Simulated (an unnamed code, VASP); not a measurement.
## PbO2: VASP beside the unnamed code

```xyz
6
Lattice="4.9312 0.0000 0.0000 0.0000 4.9312 0.0000 0.0000 0.0000 3.4245" Properties=species:S:1:pos:R:3 pbc="T T T"
Pb    0.0000    0.0000    0.0000
Pb    2.4656    2.4656    1.7122
O     1.5140    1.5140    0.0000
O     3.9796    0.9516    1.7122
O     0.9516    3.9796    1.7122
O     3.4171    3.4171    0.0000
```

Alike in both runs: task single point; functional PBE-based screened hybrid with a share of 0.25 of exact exchange and HFSCREEN = 0.1; k mesh 4 × 4 × 6; occupations gaussian, width 0.05 eV; no spin polarisation.

|  | VASP | unnamed code |
| --- | --- | --- |
| version | VASP 6.6.1 | unnamed code |
| potentials or method | VASP PAW PBE potentials, release 64 (Pb_d, O) | scalar-relativistic, plane waves, PAW |
| plane-wave cutoff (eV) | 520 | 420 |
| valence electrons in the cell | 52 | 52 |

VASP gave:

```
gap on the k mesh at the Fermi level (eV)                     : 0.15
least direct gap on the mesh (eV)                             : 0.33
pressure (GPa)                                                : -1.2
traceless stress, the component that is largest in VASP (GPa) : -2.18
rms of the force components (eV/Å)                            : 0.026
```

Q: Which values does the unnamed code return?

A: gap on the k mesh at the Fermi level (eV): 0.16; least direct gap on the mesh (eV): 0.34; pressure (GPa): -1.6; traceless stress, the component that is largest in VASP (GPa): -2.32; rms of the force components (eV/Å): 0.032.

VASP's potentials were made for PBE, not for PBE-based screened hybrid. Atom by atom the forces differ by 0.006 eV/Å (rms over components). The unnamed code's warnings: stress exchange threshold loose, stress scf threshold loose.

Neither program's run includes spin-orbit coupling.

How long it took:

|  | VASP | unnamed code |
| --- | --- | --- |
| wall time | not given | 24 s |
| run on | 4 cores (one MPI rank each) | 4 threads |
| processor | AMD EPYC 7R13 (Zen 3) | Arm Neoverse V2 |
| launch command | `mpirun -np 4 vasp_std > vasp.out` | `dft run input.yaml --threads 4 --pin off --max-ram 8192MiB --backend cpu --events-out ev --progress --plain --runs-dir out` |

Each run was timed once on a shared host, so it is rough. A time includes anything else that the run computed. The unnamed code was a development build. These times show the scale of the cost.
